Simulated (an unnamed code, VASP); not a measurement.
BaCaTe2 in VASP and in the unnamed code

INCAR

```
SYSTEM = BaCaTe2
ALGO = Normal ; EDIFF = 1E-7
ENCUT = 520 ; GGA = PE
ISIF = 2 ; ISMEAR = -1
LASPH = .TRUE. ; LCHARG = .FALSE.
LREAL = .FALSE. ; LWAVE = .FALSE.
NBANDS = 24 ; NELM = 100
PREC = Accurate ; SIGMA = 0.02
```

File KPOINTS:

```
k-points
0
G
  6 6 6
  0 0 0
```

File POSCAR:

```
BaCaTe2
1.0
    2.3738739052      1.3705567381      7.8887626139
   -2.3738739052      1.3705567381      7.8887626139
    0.0000000000     -2.7411134764      7.8887626139
Ca Ba Te
1 1 2
Direct
    1.0000000000      0.0000000000      0.0000000000
    0.5000000000      0.5000000000      0.5000000000
    0.2583748974      0.2583748974      0.2583748974
    0.7416251026      0.7416251026      0.7416251026
```

Input for the unnamed code:

```yaml
crystal:
  lattice:
    - [2.3738739052, 1.3705567381, 7.8887626139]
    - [-2.3738739052, 1.3705567381, 7.8887626139]
    - [0.0, -2.7411134764, 7.8887626139]
  atoms:
    - { symbol: Ca, position: [1.0, 0.0, 0.0] }
    - { symbol: Ba, position: [0.5, 0.5, 0.5] }
    - { symbol: Te, position: [0.2583748974, 0.2583748974, 0.2583748974] }
    - { symbol: Te, position: [0.7416251026, 0.7416251026, 0.7416251026] }
kpoints:
  mp_grid: { grid: [6, 6, 6] }
  band_path:
    path:
      - [0.0, 0.0, 0.0]
      - [0.5, 0.5, 0.5]
      - [0.8126392321, 0.1873607679, 0.5]
      - [0.5, -0.1873607679, 0.1873607679]
      - [0.5, 0.0, 0.0]
      - [0.343680384, -0.343680384, 0.0]
      - [0.656319616, 0.0, 0.343680384]
      - [0.5, 0.0, 0.5]
      - [0.0, 0.5, 0.5]
    npoints: 1
hamiltonian:
  xc: pbe
scf:
  occupations: { method: fermi_dirac, width: 0.02 }
  n_extra_bands: 5
output:
  forces: true
  stress: true
  eigenvalues: true
```

Change from the starting cell: uniaxial_z strain +1.4%.

Alike in both runs: task single point; functional PBE; k mesh 6 × 6 × 6; occupations fermi-dirac, width 0.02 eV; no spin polarisation.

```csv
,VASP,unnamed code
version,VASP 6.6.1,unnamed code
potentials or method,"VASP PAW PBE potentials, release 64 (Ca_sv, Ba_sv, Te)","plane waves, PAW"
plane-wave cutoff (eV),520,420
valence electrons in the cell,32,52
```

The unnamed code gave:

- gap on the k mesh at the Fermi level (eV): 1.55
- pressure (GPa): -0.4
- traceless stress, the component that is largest in VASP (GPa): -0.31
- rms of the force components (eV/Å): 0.002

Problem. What did VASP give for the same quantities?

Solution. gap on the k mesh at the Fermi level (eV): 1.50; pressure (GPa): -0.1; traceless stress, the component that is largest in VASP (GPa): -0.30; rms of the force components (eV/Å): 0.014.

Atom by atom the forces differ by 0.016 eV/Å (rms over components). VASP's potentials hold 32 valence electrons a cell and the unnamed code's 52, so a difference there can come from the potentials and not from the codes.

Neither program's run includes spin-orbit coupling.

Run times:

- unnamed code: 3.1 s of wall time on 4 threads of an Arm Neoverse V1, started by `dft run input.yaml --threads 4 --pin off --max-ram 3686MiB --backend cpu --events-out ev --progress --plain --runs-dir out`.

Each run was timed once on a shared host, so it is rough. A time includes anything else that the run computed. The unnamed code was a development build.
